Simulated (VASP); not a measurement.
Here is a VASP 6.6.1 calculation.

File POSCAR:

```
Ge
1.0
   -2.5222276473      2.5222276473      1.3789291902
    2.5222276473     -2.5222276473      1.3789291902
    2.5222276473      2.5222276473     -1.3789291902
Ge
2
Direct
    0.2500000000      0.7500000000      0.5000000000
    0.5000000000      0.5000000000      0.0000000000
```

The input INCAR.step1:

```
SYSTEM = Ge
ALGO = Normal ; EDIFF = 1E-4
ENCUT = 600 ; GGA = PE
ISMEAR = 0 ; KPAR = 4
LASPH = .True. ; LCHARG = .False.
LREAL = .False. ; LWAVE = .True.
NELM = 80 ; PREC = Accurate
SIGMA = 0.1
```

The input INCAR.step2:

```
SYSTEM = Ge
ALGO = Normal ; EDIFF = 1E-6
EDIFFG = -0.01 ; ENCUT = 600
IBRION = 2 ; ISIF = 4
ISMEAR = 0 ; ISTART = 1
KPAR = 4 ; LASPH = .True.
LCHARG = .False. ; LMIXTAU = .True.
LREAL = .False. ; LWAVE = .False.
METAGGA = R2SCAN ; NELM = 80
NSW = 50 ; PREC = Accurate
SIGMA = 0.1
```

The input KPOINTS:

```
k-points
0
Gamma
  16 16 16
  0 0 0
```

Potentials or basis: VASP PAW PBE potentials, release 64 (Ge_d).

Launch:

```bash
$ cat potpaw_PBE.64/Ge_d/POTCAR > POTCAR
$ cp INCAR.step1 INCAR
$ mpirun -np 4 vasp_std > vasp.out
$ cp INCAR.step2 INCAR
$ mpirun -np 4 vasp_std > vasp.out
```

Q: What does it give for the band gap on the k mesh?

A: Zero (bands 14 and 15 overlap by 5.96 eV).

Final structure:
```
CELL_PARAMETERS angstrom
-2.52535 2.52535 1.37552
2.52535 -2.52535 1.37552
2.52535 2.52535 -1.37552
ATOMIC_POSITIONS crystal
Ge 0.25000 0.75000 0.50000
Ge 0.50000 0.50000 0.00000
```

Timing: the r2SCAN cell relaxation behind this (2 atoms in its input) took 14 min of wall time on 4 MPI ranks of virtual AMD Turin. The host was shared with other jobs, which can slow a run.
